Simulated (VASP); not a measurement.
# Na4Be3Sb (R3) in VASP: single point with PBE

Aim: the single point of Na4Be3Sb with PBE.

Program: VASP 6.6.1. These are calculated values, not measurements. Logs are shortened: lines on timing, memory, paths and dates and some standing lists are left out, and cuts for length are marked.

## Step 1: The cell of the first run

It takes space group R3 (No. 146, trigonal). Conventional cell: a = 7.118 Å, b = 7.118 Å, c = 8.570 Å, α = 90.00°, β = 90.00°, γ = 120.00°. Na (site symmetry 3) has 1 Sb at 2.56 Å and 6 Be at 2.68 to 2.71 Å and 6 Na at 3.04 to 3.15 Å within 3.4 Å. Within 3.4 Å of Na (site symmetry 1) lie 2 Sb at 2.61 to 2.74 Å and 5 Be at 2.65 to 2.72 Å and 6 Na at 3.04 to 3.15 Å. Be (site symmetry 1) has 7 Na at 2.65 to 2.72 Å and 4 Be at 3.06 to 3.09 Å and 2 Sb at 3.10 to 3.13 Å within 3.5 Å. Sb (site symmetry 3) has 7 Na at 2.56 to 2.74 Å and 6 Be at 3.10 to 3.13 Å within 3.4 Å.

The cell was generated, and may not be a known phase.

## Step 2: Single point, PBE

INCAR

```
SYSTEM = Na4Be3Sb
PREC = Accurate
ENCUT = 600
EDIFF = 1E-6
ISMEAR = 0
SIGMA = 0.1
LREAL = .FALSE.
LASPH = .TRUE.
NELM = 120
ALGO = Normal
ISIF = 2
LWAVE = .FALSE.
LCHARG = .FALSE.
GGA = PE
NBANDS = 30
GGA_COMPAT = .FALSE.
```

KPOINTS

```
Automatic mesh
0
G
  3 3 3
  0 0 0
```

POSCAR

```
Na4Be3Sb
1.0
    3.5591855500      2.0548967400      2.8568067900
   -3.5591855500      2.0548967400      2.8568067900
    0.0000000000     -4.1097934800      2.8568067900
Na Be Sb
4 3 1
Direct
    0.8571904900      0.8571904900      0.8571904900
    0.1490877900      0.3439074500      0.6434510900
    0.6434510900      0.1490877900      0.3439074500
    0.3439074500      0.6434510900      0.1490877900
    0.8422923700      0.6575642800      0.3509160600
    0.3509160600      0.8422923700      0.6575642800
    0.6575642800      0.3509160600      0.8422923700
    0.1555895200      0.1555895200      0.1555895200
```

Potentials or basis: VASP PAW PBE potentials, release 64 (Na_pv, Be, Sb).

On the command line:

```sh
$ cat potpaw_PBE.64/Na_pv/POTCAR potpaw_PBE.64/Be/POTCAR potpaw_PBE.64/Sb/POTCAR > POTCAR
$ mpirun -np 1 vasp_std > vasp.out
```

OUTCAR:

```text
SYSTEM = Na4Be3Sb
   PREC = Accurate
   ENCUT = 600
   EDIFF = 1E-6
   ISMEAR = 0
   LREAL = .FALSE.
   LASPH = .TRUE.
   NELM = 120
   ISIF = 2
   GGA = PE

 ion  position               nearest neighbor table
   1  0.857  0.857  0.857-   8 2.56
   2  0.149  0.344  0.643-   8 2.61   8 2.74
   3  0.643  0.149  0.344-   8 2.61   8 2.74
   4  0.344  0.643  0.149-   8 2.61   8 2.74
   5  0.842  0.658  0.351-
   6  0.351  0.842  0.658-
   7  0.658  0.351  0.842-
   8  0.156  0.156  0.156-   1 2.56   3 2.61   4 2.61   2 2.61   4 2.74   3 2.74   2 2.74

  LATTYP: Found a trigonal (rhomboedric) cell.
 ALAT       =     5.0051720676
 COS(alpha) =    -0.0113307917

  Lattice vectors:

 A1 = (   3.5591855500,   2.0548967400,   2.8568067900)
 A2 = (  -3.5591855500,   2.0548967400,   2.8568067900)
 A3 = (   0.0000000000,  -4.1097934800,   2.8568067900)

Analysis of symmetry for initial positions (statically):
=====================================================================
 Subroutine PRICEL returns:
 Original cell was already a primitive cell.

 Routine SETGRP: Setting up the symmetry group for a
 trigonal (rhombohedral) supercell.

 Subroutine GETGRP returns: Found  3 space group operations
 (whereof  3 operations were pure point group operations)
 out of a pool of 12 trial point group operations.

The static configuration has the point symmetry C_3 .

Analysis of symmetry for dynamics (positions and initial velocities):
=====================================================================
 Subroutine PRICEL returns:
 Original cell was already a primitive cell.

 Routine SETGRP: Setting up the symmetry group for a
 trigonal (rhombohedral) supercell.

 Subroutine GETGRP returns: Found  3 space group operations
 (whereof  3 operations were pure point group operations)
 out of a pool of 12 trial point group operations.

The dynamic configuration has the point symmetry C_3 .

 Subroutine INISYM returns: Found  3 space group operations
 (whereof  3 operations are pure point group operations),
 and found     1 'primitive' translations

----------------------------------------------------------------------------------------

[... 85 lines left out ...]
   EDIFF  = 0.1E-05   stopping-criterion for ELM
   LREAL  =      F    real-space projection
   EDIFFG = 0.1E-04   stopping-criterion for IOM
   NSW    =      0    number of steps for IOM
   IBRION =     -1    ionic relax: 0-MD 1-quasi-New 2-CG
   NFREE  =      0    steps in history (QN), initial steepest desc. (CG)
   ISIF   =      2    stress and relaxation
   ISYM   =      2    0-nonsym 1-usesym 2-fastsym
   POTIM  = 0.5000    time-step for ionic-motion
   TEBEG  =    0.0;   TEEND  =   0.0 temperature during run
   PSTRESS=    0.0 pullay stress
   NELECT =      39.0000    total number of electrons
   NUPDOWN=      -1.0000    fix difference up-down
   EMIN   =  10.00;   EMAX   =-10.00  energy-range for DOS
   EFERMI =   0.00;   METHOD = LEGACY
   ISMEAR =     0;   SIGMA  =   0.10  broadening in eV -4-tet -1-fermi 0-gaus
   EFERMI_NEDOS =   21; number of points for ismear=-14 and -15
   IALGO  =     38    algorithm
   IMIX   =      4    mixing-type and parameters
     AMIX     =   0.40;   BMIX     =  1.00
     AMIX_MAG =   1.60;   BMIX_MAG =  1.00
  volume/ion in A,a.u.               =      15.67       105.75
  Fermi-wavevector in a.u.,A,eV,Ry     =   1.109274  2.096224 16.741813  1.230489
  Thomas-Fermi vector in A             =   2.245811
   LORBIT       =      0    0 simple, 1 ext, 2 COOP (PROOUT), +10 PAW based schemes
   GGA     = PE    functional components
   LHFCALC =     F    Hartree Fock is set to
   AEXX    =    0.0000 exact exchange contribution
   IVDW    =     0    specifies the selected vdW correction
   LEPSILON=     F    determine dielectric tensor
   LRPA    =     F    only Hartree local field effects (RPA)
 non-spin polarized calculation
 Gauss-broadening in eV      SIGMA  =   0.10
  energy-cutoff  :      600.00
  volume of cell :      125.36
 maximum number of plane-waves:      4197
   NGX = 19   NGY = 19   NGZ = 19

 number of electron      39.0000027 magnetization

 Free energy of the ion-electron system (eV)
  ---------------------------------------------------
  ext. energy  EPLUGINS =         0.00000000
  ---------------------------------------------------
  free energy    TOTEN  =       -12.62173053 eV

  energy without entropy =      -12.61650431  energy(sigma->0) =      -12.61911742

 E-fermi :   4.7268     XC(G=0):  -9.4667

 val. band max:        4.6300490199   @ k =  -0.3333   0.3333   0.0000
 cond. band min:       4.9236214029   @ k =  -0.3333   0.3333   0.0000
 fundamental gap:      0.2935723831
 Fermi energy:         4.7268163134

 k-point     1 :       0.0000    0.0000    0.0000
  band No.  band energies     occupation
      1     -19.4826      2.00000
      2     -19.4666      2.00000
      3     -19.4666      2.00000
      4     -19.3730      2.00000
      5     -19.3730      2.00000
      6     -19.3539      2.00000
[... 187 lines left out ...]
     29      11.2444      0.00000
     30      11.6591      0.00000

------------------------ aborting loop because EDIFF is reached ----------------------------------------

  FORCE on cell =-STRESS in cart. coord.  units (eV):
  Direction    XX          YY          ZZ          XY          YZ          ZX
  --------------------------------------------------------------------------------------
  -------------------------------------------------------------------------------------
  Total       13.5896958     13.5896958     15.9510732      0.0000000      0.0000000      0.0000000
  in kB      173.6791019    173.6791027    203.8579894      0.0000004      0.0000000      0.0000000
  external PRESSURE =     183.7387313 kB  Pullay stress =       0.0000000 kB

 VOLUME and BASIS-vectors are now :
 -----------------------------------------------------------------------------
  energy-cutoff  :      600.00
  volume of cell :      125.36
      direct lattice vectors                 reciprocal lattice vectors
     3.559185550  2.054896740  2.856806790     0.140481577  0.081107076  0.116680391
    -3.559185550  2.054896740  2.856806790    -0.140481577  0.081107076  0.116680391
     0.000000000 -4.109793480  2.856806790     0.000000000 -0.162214153  0.116680391

 POSITION                                       TOTAL-FORCE (eV/Angst)
 -----------------------------------------------------------------------------------
      0.00000      0.00000      7.34648         0.000000     -0.000000     -1.968127
     -0.69340     -1.63140      3.24661        -0.238939     -0.230286      0.804440
      1.75953      0.21520      3.24661         0.318903     -0.091784      0.804440
     -1.06613      1.41620      3.24661        -0.079964      0.322070      0.804440
      0.65748      1.63986      5.28730         0.316654     -0.391846      0.255731
     -1.74890     -0.25053      5.28730         0.181021      0.470154      0.255731
      1.09142     -1.38932      5.28730        -0.497676     -0.078308      0.255731
      0.00000      0.00000      1.33347         0.000000     -0.000000     -1.212384
 -----------------------------------------------------------------------------------
    total drift:                               -0.000000     -0.000004      0.000263

  FREE ENERGIE OF THE ION-ELECTRON SYSTEM (eV)
  ---------------------------------------------------
  free  energy   TOTEN  =       -12.6217305258 eV

  energy  without entropy=      -12.6165043107  energy(sigma->0) =      -12.61911742
```

OSZICAR:

```text
N       E                     dE             d eps       ncg     rms          rms(c)
DAV:   1     0.360298003147E+03    0.36030E+03   -0.20001E+04   360   0.151E+03
DAV:   2     0.118788592522E+02   -0.34842E+03   -0.34061E+03   360   0.418E+02
DAV:   3    -0.122234945552E+02   -0.24102E+02   -0.23724E+02   434   0.118E+02
DAV:   4    -0.128602101810E+02   -0.63672E+00   -0.63554E+00   428   0.189E+01
DAV:   5    -0.128741890778E+02   -0.13979E-01   -0.13978E-01   444   0.292E+00    0.317E+00
DAV:   6    -0.127040653870E+02    0.17012E+00   -0.88024E-02   516   0.265E+00    0.195E+00
DAV:   7    -0.126216491064E+02    0.82416E-01   -0.17282E-01   474   0.277E+00    0.257E-01
DAV:   8    -0.126217708087E+02   -0.12170E-03   -0.10673E-02   420   0.980E-01    0.510E-02
DAV:   9    -0.126217391258E+02    0.31683E-04   -0.32596E-04   442   0.168E-01    0.357E-02
DAV:  10    -0.126217304263E+02    0.86996E-05   -0.48204E-05   476   0.755E-02    0.107E-02
DAV:  11    -0.126217305258E+02   -0.99535E-07   -0.46034E-06   408   0.190E-02
   1 F= -.12621731E+02 E0= -.12619117E+02  d E =-.522622E-02
```

stdout:

```text
POSCAR found type information on POSCAR NaBeSb
 POSCAR found :  3 types and       8 ions
 scaLAPACK will be used
 LDA part: xc-table for (Slater+PW92), standard interpolation
 POSCAR, INCAR and KPOINTS ok, starting setup
 FFT: planning ... GRIDC
 FFT: planning ... GRID_SOFT
 FFT: planning ... GRID
 WAVECAR not read
 entering main loop
```

Wall time 37 s (1 thread of Intel Xeon 8481C, shared host); peak memory 0.25 GiB.

What came out:

| Quantity | Value |
| --- | --- |
| Free energy | -12.6217 eV |
| Pressure | 18.4 GPa |
| Largest force | 1.968 eV/Å |
| Band gap on the k mesh | zero (an odd number of electrons rules out a gap without spin polarisation) |

Forces on the atoms (eV/Å):
```
Na   0.000  0.000 -1.968
Na  -0.239 -0.230  0.804
Na   0.319 -0.092  0.804
Na  -0.080  0.322  0.804
Be   0.317 -0.392  0.256
Be   0.181  0.470  0.256
Be  -0.498 -0.078  0.256
Sb   0.000  0.000 -1.212
```

Stress tensor (GPa, compression positive):
```
17.37  0.00  0.00
 0.00 17.37  0.00
 0.00  0.00 20.39
```

Caveat: the k points lie up to 0.42 Å⁻¹ apart, too coarse for converged energies and pressures of a metal; spin-orbit coupling is left out, which moves the levels of the heavy elements; forces of over 1 eV/Å act on the atoms, so gaps and moduli don't describe the material at rest.

The gap in the log of VASP goes by the Fermi energy; the results here count the filled bands.